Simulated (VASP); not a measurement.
# LiTi12 (a cell with a defect) in VASP: a series of runs, part 2 of 2

VASP 6.6.1.

**3. Relaxation of the atoms, LDA**

Input file INCAR:

```
PREC = Accurate
ENCUT = 520
EDIFF = 1E-6
ISMEAR = -1
SIGMA = 0.15
LREAL = False
LASPH = True
NELM = 80
ALGO = Normal
ISIF = 2
LWAVE = False
LCHARG = False
IBRION = 2
NSW = 80
EDIFFG = -0.03
KPAR = 4
```

Input file KPOINTS:

```
Automatic mesh
0
Gamma
  3 2 4
```

Input file POSCAR:

```
LiTi12
1.0
    5.9000000000      0.0000000000      0.0000000000
   -4.4250000000      7.6643250000      0.0000000000
    0.0000000000      0.0000000000      4.6846000000
Ti Li
12 1
Direct
    0.0000000000      0.0000000000      0.0000000000
    0.1666666600      0.2222222200      0.5000000000
   -0.0000000100      0.3333333300      0.0000000000
    0.1666666600      0.5555555400      0.5000000000
   -0.0000000100      0.6666666500      0.0000000000
    0.1666666500      0.8888888700      0.5000000000
    0.5000000000      0.0000000000      0.0000000000
    0.6666666600      0.2222222200      0.5000000000
    0.4999999900      0.3333333300      0.0000000000
    0.6666666600      0.5555555400      0.5000000000
    0.4999999900      0.6666666500      0.0000000000
    0.6666666500      0.8888888700      0.5000000000
    0.1603536100      0.5564155600      1.1161545200
```

Potentials or basis: VASP PAW LDA potentials, release 64 (Ti_sv, Li_sv).

Run with:

```console
> cat potpaw_LDA.64/Ti_sv/POTCAR potpaw_LDA.64/Li_sv/POTCAR > POTCAR
> mpirun -np 4 vasp_std > vasp.out
```

OUTCAR:

```text
PREC = Accurate
   ENCUT = 520
   EDIFF = 1E-6
   ISMEAR = -1
   LREAL = False
   LASPH = True
   NELM = 80
   ISIF = 2
   IBRION = 2
   NSW = 80
   EDIFFG = -0.03

 ion  position               nearest neighbor table
   1  0.000  0.000  0.000-   2 2.90   2 2.90   6 2.90   6 2.90  12 2.90  12 2.90
   2  0.167  0.222  0.500-   9 2.90   9 2.90   3 2.90   3 2.90   1 2.90   1 2.90
   3  1.000  0.333  0.000-  13 1.79   4 2.90   4 2.90   8 2.90   8 2.90   2 2.90   2 2.90
   4  0.167  0.556  0.500-  13 1.80   3 2.90   3 2.90  11 2.90  11 2.90   5 2.90   5 2.90
   5  1.000  0.667  0.000-  13 1.75  10 2.90  10 2.90   4 2.90   4 2.90   6 2.90   6 2.90
   6  0.167  0.889  0.500-   5 2.90   5 2.90   1 2.90   1 2.90   7 2.90   7 2.90
   7  0.500  0.000  0.000-   8 2.90   8 2.90  12 2.90  12 2.90   6 2.90   6 2.90
   8  0.667  0.222  0.500-   3 2.90   3 2.90   9 2.90   9 2.90   7 2.90   7 2.90
   9  0.500  0.333  0.000-  10 2.90  10 2.90   2 2.90   2 2.90   8 2.90   8 2.90
  10  0.667  0.556  0.500-   9 2.90   9 2.90   5 2.90   5 2.90  11 2.90  11 2.90
  11  0.500  0.667  0.000-  13 1.82   4 2.90   4 2.90  10 2.90  10 2.90  12 2.90  12 2.90
  12  0.667  0.889  0.500-  11 2.90  11 2.90   7 2.90   7 2.90   1 2.90   1 2.90
  13  0.160  0.556  0.116-   5 1.75   3 1.79   4 1.80  11 1.82

  LATTYP: Found a simple monoclinic cell.
 ALAT       =     5.9000000000
 B/A-ratio  =     0.7940000000
 C/A-ratio  =     1.3228756849
 COS(beta)  =    -0.1889822323

  Lattice vectors:

 A1 = (   5.9000000000,   0.0000000000,   0.0000000000)
 A2 = (   0.0000000000,   0.0000000000,   4.6846000000)
 A3 = (  -1.4750000000,  -7.6643250000,   0.0000000000)

Analysis of symmetry for initial positions (statically):
=====================================================================
 Subroutine PRICEL returns:
 Original cell was already a primitive cell.

 Routine SETGRP: Setting up the symmetry group for a
 simple monoclinic supercell.

 Subroutine GETGRP returns: Found  1 space group operations
 (whereof  1 operations were pure point group operations)
 out of a pool of  4 trial point group operations.

The static configuration has the point symmetry C_1 .

Analysis of symmetry for dynamics (positions and initial velocities):
[... 186 lines left out ...]
  ext. energy  EPLUGINS =         0.00000000
  ---------------------------------------------------
  free energy    TOTEN  =       -97.93164306 eV

  energy without entropy =      -96.58271755  energy(sigma->0) =      -97.25718031

------------------------ aborting loop because EDIFF is reached ----------------------------------------

  FORCE on cell =-STRESS in cart. coord.  units (eV):
  Direction    XX          YY          ZZ          XY          YZ          ZX
  --------------------------------------------------------------------------------------
  -------------------------------------------------------------------------------------
  Total       -2.4217782     -2.6363396     -2.6032533     -0.4382574     -0.0706718      0.3392407
  in kB      -18.3166696    -19.9394652    -19.6892226     -3.3146783     -0.5345131      2.5657839
  external PRESSURE =     -19.3151191 kB  Pullay stress =       0.0000000 kB
[... 122 lines left out ...]
  FREE ENERGIE OF THE ION-ELECTRON SYSTEM (eV)
  ---------------------------------------------------
  free  energy   TOTEN  =      -101.6759918936 eV

  energy  without entropy=     -100.3546302441  energy(sigma->0) =     -101.01531107

[... ionic steps 4 to 34 ...]

--------------------------------------- Ionic step       35  -------------------------------------------

 number of electron     147.0000003 magnetization

------------------------ aborting loop because EDIFF is reached ----------------------------------------
[... 89 lines left out ...]
--------------------------------------- Ionic step       37  -------------------------------------------

 number of electron     147.0000003 magnetization

 Free energy of the ion-electron system (eV)
  ---------------------------------------------------
  ext. energy  EPLUGINS =         0.00000000
  ---------------------------------------------------
  free energy    TOTEN  =      -102.95945838 eV

  energy without entropy =     -101.64400704  energy(sigma->0) =     -102.30173271

 E-fermi :   7.9816     XC(G=0): -11.7814

 val. band max:        7.9803313854   @ k =  -0.3333   0.0000   0.2500
 cond. band min:       7.9837140442   @ k =  -0.3333   0.5000   0.2500
 fundamental gap:      0.0033826588
 Fermi energy:         7.9816432274

 k-point     1 :       0.0000    0.0000    0.0000
  band No.  band energies     occupation
      1     -47.9766      2.00000
      2     -47.8798      2.00000
      3     -47.8740      2.00000
      4     -47.7802      2.00000
      5     -47.7624      2.00000
      6     -47.7570      2.00000
[... 1221 lines left out ...]
     84       8.9911      0.00239
     85       9.1002      0.00115
 [bands above 85 left out]

------------------------ aborting loop because EDIFF is reached ----------------------------------------

  FORCE on cell =-STRESS in cart. coord.  units (eV):
  Direction    XX          YY          ZZ          XY          YZ          ZX
  --------------------------------------------------------------------------------------
  -------------------------------------------------------------------------------------
  Total       -6.6284455     -4.6883622      0.7282050      0.7895102      1.9030824      0.6314355
  in kB      -50.1330158    -35.4595567      5.5076432      5.9713141     14.3936104      4.7757452
  external PRESSURE =     -26.6949764 kB  Pullay stress =       0.0000000 kB
[... 28 lines left out ...]
  FREE ENERGIE OF THE ION-ELECTRON SYSTEM (eV)
  ---------------------------------------------------
  free  energy   TOTEN  =      -102.9594583815 eV

  energy  without entropy=     -101.6440070377  energy(sigma->0) =     -102.30173271

 reached required accuracy - stopping structural energy minimisation
```

It took 35 min on 4 MPI ranks of Intel Xeon 6975P-C (Granite Rapids), shared host; peak memory 0.38 GiB.

What came out:

```yaml
Free_energy: -102.9595 eV
Energy_gained_by_relaxing: 386.8 meV/atom
Ionic_steps: 37
Largest_force_after_relaxing: 0.021 eV/Å
Band_gap_on_the_k_mesh: zero (an odd number of electrons rules out a gap without spin polarisation)
```

Forces in eV/Å, atoms in the order of the input:
```
Ti   0.007  0.011  0.002
Ti  -0.013  0.009 -0.004
Ti  -0.011  0.001 -0.001
Ti  -0.014 -0.010 -0.006
Ti   0.002  0.011  0.006
Ti   0.000  0.008  0.001
Ti   0.011 -0.004 -0.006
Ti   0.002 -0.009 -0.014
Ti   0.007  0.006 -0.007
Ti   0.001  0.000  0.000
Ti  -0.006  0.000  0.010
Ti   0.018 -0.011  0.001
Li  -0.004 -0.011  0.018
```

Step by step:
```csv
step,energy change (eV),largest force (eV/Å),pressure (GPa)
1,0.0000,5.1327,-1.93
2,-3.1697,2.3435,-2.67
3,-3.7443,1.0334,-1.73
4,-3.7456,1.0434,-1.66
5,-3.9964,0.9797,-1.99
6,-4.2058,0.9159,-2.28
7,-4.3450,0.4065,-2.38
8,-4.3645,0.5601,-2.38
9,-4.4246,0.2925,-2.37
10,-4.4282,0.3106,-2.36
11,-4.4575,0.1856,-2.50
12,-4.4611,0.1817,-2.56
13,-4.4776,0.1614,-2.62
14,-4.4956,0.2472,-2.75
15,-4.5107,0.2103,-2.76
16,-4.5427,0.2795,-2.76
17,-4.5352,0.7508,-2.69
18,-4.5522,0.4649,-2.74
19,-4.5614,0.4580,-2.74
20,-4.5865,0.4415,-2.73
21,-4.6179,0.4852,-2.71
22,-4.6196,0.5339,-2.69
23,-4.6562,0.4896,-2.72
24,-4.7072,0.5386,-2.71
25,-4.7692,0.3557,-2.76
26,-4.8305,0.5221,-2.77
27,-4.8945,0.3536,-2.76
28,-4.9507,0.3075,-2.65
29,-4.9878,0.1787,-2.64
30,-4.9961,0.1852,-2.62
31,-5.0099,0.1459,-2.66
32,-5.0126,0.1386,-2.68
33,-5.0211,0.0863,-2.68
34,-5.0229,0.0916,-2.68
35,-5.0266,0.0355,-2.68
36,-5.0267,0.0465,-2.67
37,-5.0278,0.0212,-2.67
```

Final structure:
```xyz
13
Lattice="5.9000 0.0000 0.0000 -4.4250 7.6643 0.0000 0.0000 0.0000 4.6846" Properties=species:S:1:pos:R:3 pbc="T T T"
Ti    0.0868    0.1273    4.5882
Ti    0.1576    1.7100    2.0749
Ti    4.3488    2.1265    3.8978
Ti   -1.3995    4.8182    3.0366
Ti    2.7989    5.2169    0.1750
Ti   -3.0575    6.8053    2.3377
Ti   -1.5448    7.5261    4.5392
Ti    2.7534    1.6246    1.9884
Ti    1.4226    2.6646    4.4794
Ti    1.5138    4.2788    2.4543
Ti    0.1979    5.3329    0.2580
Ti    0.0372    7.1003    2.3854
Li   -1.4565    3.4740    1.1215
```

Caveat: the k points lie up to 0.41 Å⁻¹ apart, too coarse for converged energies and pressures of a metal; the cutoff is under 1.25 times the usual one of these potentials, so pressure, stress and relaxed cells hold a basis-set (Pulay) error.
